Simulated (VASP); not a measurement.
Write the native input for VASP 6.6.1 that does the following.

```
Task                   : single point
Functional             : r2SCAN
Potentials or basis    : VASP PAW PBE potentials, release 64 (Ga_d, N)
Cutoff                 : 520 eV
k mesh                 : 12 × 12 × 6
Occupations            : gaussian, width 0.05 eV
Spin                   : no spin polarisation
Dipole correction      : no
Further INCAR settings : ALGO = Normal; EDIFF = 1e-06; NBANDS = 26
```

GaN:

```
Ga N
1.0
     3.18310    0.11937    0.00000
    -1.48818    2.69696    0.00000
     0.00000    0.00000    5.18360
Ga N
2 2
Direct
  0.33333 0.66667 0.99911
  0.66667 0.33333 0.49911
  0.33333 0.66667 0.37589
  0.66667 0.33333 0.87589
```

This cell differs from its parent crystal: strain +0.0750 x Voigt [0, 0, 0, 0, 0, 1].

One way to write it, as run:

POSCAR

```
GaN
1.0
    3.1830984331      0.1193661913      0.0000000000
   -1.4881750626      2.6969610102      0.0000000000
    0.0000000000      0.0000000000      5.1835962460
Ga N
2 2
Direct
    0.3333333333      0.6666666667      0.9991101048
    0.6666666667      0.3333333333      0.4991101048
    0.3333333333      0.6666666667      0.3758898952
    0.6666666667      0.3333333333      0.8758898952
```

INCAR.step1

```
  PREC = Accurate
  ENCUT = 520
  ISMEAR = 0
  SIGMA = 0.05
  LREAL = F
  LASPH = T
  NELM = 100
  NBANDS = 26
  GGA = PE
  ALGO = Normal
  EDIFF = 1E-4
  LWAVE = T
  LCHARG = F
```

INCAR.step2

```
  PREC = Accurate
  ENCUT = 520
  EDIFF = 1E-6
  ISMEAR = 0
  SIGMA = 0.05
  LREAL = F
  LASPH = T
  NELM = 100
  ALGO = Normal
  ISIF = 2
  LWAVE = F
  LCHARG = F
  METAGGA = R2SCAN
  LMIXTAU = T
  NBANDS = 26
  ISTART = 1
```

KPOINTS

```
Automatic mesh
0
Gamma
  12 12 6
```

Potentials or basis: VASP PAW PBE potentials, release 64 (Ga_d, N).

Command:

```sh
$ cat potpaw_PBE.64/Ga_d/POTCAR potpaw_PBE.64/N/POTCAR > POTCAR
$ cp INCAR.step1 INCAR
$ mpirun -np 1 vasp_std > vasp.out
$ cp INCAR.step2 INCAR
$ mpirun -np 1 vasp_std > vasp.out
```

It gave:

```json
{"Pressure": "2.0 GPa", "Largest force": "0.766 eV/Å", "Band gap on the k mesh": "2.13 eV"}
```

Caveat: the cell differs from its parent crystal (strain +0.0750 x Voigt [0, 0, 0, 0, 0, 1]); the PAW data sets were made with another functional, which shifts forces and pressure a little.

Wall time 17 min on 1 thread of Intel Xeon 8259CL (shared host), peak memory 0.4 GiB.
